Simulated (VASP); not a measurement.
Input of a VASP 6.6.1 run:

The input INCAR:

```
PREC = Accurate
ENCUT = 600
EDIFF = 1E-7
ISMEAR = 0
SIGMA = 0.2
LREAL = F
LASPH = T
NELM = 120
ALGO = Normal
ISIF = 3
LWAVE = F
LCHARG = F
GGA = PE
IBRION = 2
NSW = 36
EDIFFG = -0.08
GGA_COMPAT = F
NELMIN = 4
```

KPOINTS

```
Automatic mesh
0
Gamma
  3 3 3
```

Contents of POSCAR:

```
Si7N
1.0
    5.7020476500      0.0000000000      0.0000000000
   -2.8510238200      4.9381181200      0.0000000000
    0.0000000000      0.0000000000      5.0395327300
Si N
7 1
Direct
    0.3333333300      0.6666666700      0.6398557200
    0.6666666700      0.3333333300      0.6398557200
    0.5000000000      0.0000000000      0.4005333600
    0.0000000000      0.5000000000      0.4005333600
    0.5000000000      0.5000000000      0.4005333600
    0.3333333300      0.6666666700      0.0189932800
    0.6666666700      0.3333333300      0.0189932800
    0.0000000000      0.0000000000      0.7256392700
```

Potentials or basis: VASP PAW PBE potentials, release 64 (Si, N).

Command:

```bash
$ cat potpaw_PBE.64/Si/POTCAR potpaw_PBE.64/N/POTCAR > POTCAR
$ mpirun -np 1 vasp_std > vasp.out
```

(1) Predict the relaxed volume.

(2) What does it give for the space group after relaxing (to 0.1 Å)?

Answers

(1) 21.83 Å³/atom.

(2) P6mm (No. 183).

Caveat: the k points lie up to 0.40 Å⁻¹ apart in the final cell, too coarse for converged energies and pressures of a metal; the volume moved by over 15 % at a fixed basis, so the end points are rough; an odd number of electrons without spin polarisation forces a metal; a magnetic or distorted state may lie lower.

The PBE cell relaxation behind this (8 atoms in its input) took 12 min of wall time on one MPI rank of Intel Xeon (Emerald Rapids). The host was shared with other jobs, which can slow a run.
